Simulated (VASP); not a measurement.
SnSe2, 3 atoms in the cell. The structure is trigonal, space group R-3m (No. 166). Conventional cell: a = 3.825 Å, b = 3.825 Å, c = 19.005 Å, α = 90.00°, β = 90.00°, γ = 120.00°. Sn (site symmetry -3m) has 6 Se at 2.71 Å within 3.6 Å. Se (site symmetry 3m) has 3 Sn at 2.71 Å within 3.6 Å. 

```yaml
Program: VASP 6.6.1
Task: single point
Functional: LDA
Potentials_or_basis: VASP PAW LDA potentials, release 64 (Sn_d, Se)
Cutoff: 500 eV
k_mesh: 6 × 6 × 6
Occupations: gaussian, width 0.01 eV
Spin: no spin polarisation
Dipole_correction: no
Further_INCAR_settings: ALGO = Normal; EDIFF = 1e-06; NBANDS = 20
```

Potentials or basis: VASP PAW LDA potentials, release 64 (Sn_d, Se).

Command:

```sh
$ cat potpaw_LDA.64/Sn_d/POTCAR potpaw_LDA.64/Se/POTCAR > POTCAR
$ mpirun -np 1 vasp_std > vasp.out
```

Hardware: 1 thread of Intel(R) Xeon(R) Processor (Emerald Rapids) (shared host).

Question: Estimate the wall time of this run.

Answer: It took 99 s on 1 thread of Intel(R) Xeon(R) Processor (Emerald Rapids), on a shared host, peak memory 0.29 GiB. Counts: scf iterations 12, k points 32.
